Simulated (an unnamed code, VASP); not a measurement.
**One calculation of GeAs5, two programs**

```
CELL_PARAMETERS angstrom
4.55201 0.00000 0.00000
0.00000 4.55201 0.00000
0.00000 0.00000 7.91366
ATOMIC_POSITIONS crystal
Ge 0.00000 0.00000 0.50000
As 0.00000 0.50000 0.50000
As 0.50000 0.00000 0.50000
As 0.50000 0.50000 0.50000
As 0.50000 0.50000 0.00000
As 0.00000 0.00000 0.00000
```

Alike in both runs: task relaxation of cell and atoms; functional PBE; k mesh 4 × 4 × 2; occupations gaussian, width 0.1 eV; no spin polarisation.

|  | VASP | unnamed code |
| --- | --- | --- |
| version | VASP 6.6.1 | unnamed code |
| potentials or method | VASP PAW PBE potentials, release 64 (Ge_d, As), cutoff 600 eV | scalar-relativistic, plane waves, PAW |
| valence electrons in the cell | 39 | 89 |

|  | VASP | unnamed code | unnamed code less VASP |
| --- | --- | --- | --- |
| gap on the k mesh at the Fermi level, each at its own relaxed structure (eV) | none | none | - |
| relaxed volume (Å³/atom) | 23.09 | 23.02 | -0.064 |
| relaxed length of the cell vector where the two differ most in proportion (Å) | 5.349 | 5.344 | -0.0056 |

A gap of «none» marks a metal or a gap that the smearing closes. VASP's potentials hold 39 valence electrons a cell and the unnamed code's 89, so a difference there can come from the potentials and not from the codes.

The k mesh is coarse, so the values compare programs but aren't converged. Noted on VASP's run: the volume moved by over 15 %.

Cost of the runs:

|  | VASP | unnamed code |
| --- | --- | --- |
| wall time | not given | 97 s |
| run on | 1 core | 1 thread |
| processor | Intel Xeon 8259CL | Intel Xeon 6975P-C (Granite Rapids) |
| launch command | `mpirun -np 1 vasp_std > vasp.out` | `dft run input.yaml --threads 1 --pin off --max-ram 2560MiB --backend cpu --events-out ev --progress --plain --runs-dir out` |

Each time is that of a single run on a shared host, so it is rough. The unnamed code's time covers its whole relaxation, of 18 steps. The unnamed code was a development build. These times show the scale of the cost.
